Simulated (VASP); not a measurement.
Set up this calculation in VASP 6.6.1, as the native input.

* Task: single point
* Functional: LDA
* Potentials or basis: VASP PAW LDA potentials, release 64 (Zr_sv, Os)
* Cutoff: 600 eV
* k mesh: 10 × 10 × 10
* Occupations: fermi-dirac, width 0.1 eV
* Spin: no spin polarisation
* Dipole correction: no
* Further INCAR settings: ALGO = Normal; EDIFF = 1e-06; NBANDS = 17

The structure of ZrOs lies in POSCAR:

```
ZrOs
1.0
    3.2630000000      0.0000000000      0.0000000000
    0.0000000000      3.2630000000      0.0000000000
    0.0000000000      0.0000000000      3.2630000000
Zr Os
1 1
Direct
    0.5000000000      0.5000000000      0.5000000000
    0.0000000000      0.0000000000      0.0000000000
```

The input as run:

INCAR

```
SYSTEM = ZrOs
ALGO = Normal
EDIFF = 1E-6
ENCUT = 600
GGA = CA
GGA_COMPAT = .FALSE.
ISIF = 2
ISMEAR = -1
LASPH = .TRUE.
LCHARG = .FALSE.
LREAL = .FALSE.
LWAVE = .FALSE.
NBANDS = 17
NELM = 120
PREC = Accurate
SIGMA = 0.1
```

KPOINTS

```
k-points
0
G
  10 10 10
  0 0 0
```

Potentials or basis: VASP PAW LDA potentials, release 64 (Zr_sv, Os).

The run is started by

```console
$ cat potpaw_LDA.64/Zr_sv/POTCAR potpaw_LDA.64/Os/POTCAR > POTCAR
$ mpirun -np 1 vasp_std > vasp.out
```

Results of the run:

```yaml
Pressure: -7.3 GPa
Band_gap_on_the_k_mesh: zero (bands 10 and 11 overlap by 1.29 eV)
```

Caveat: the cell stands under tension; spin-orbit coupling is left out, which moves the levels of the heavy elements.

Run time: 25 s on 1 thread of Intel Xeon 8481C, with other jobs on the host, peak memory 0.17 GiB.
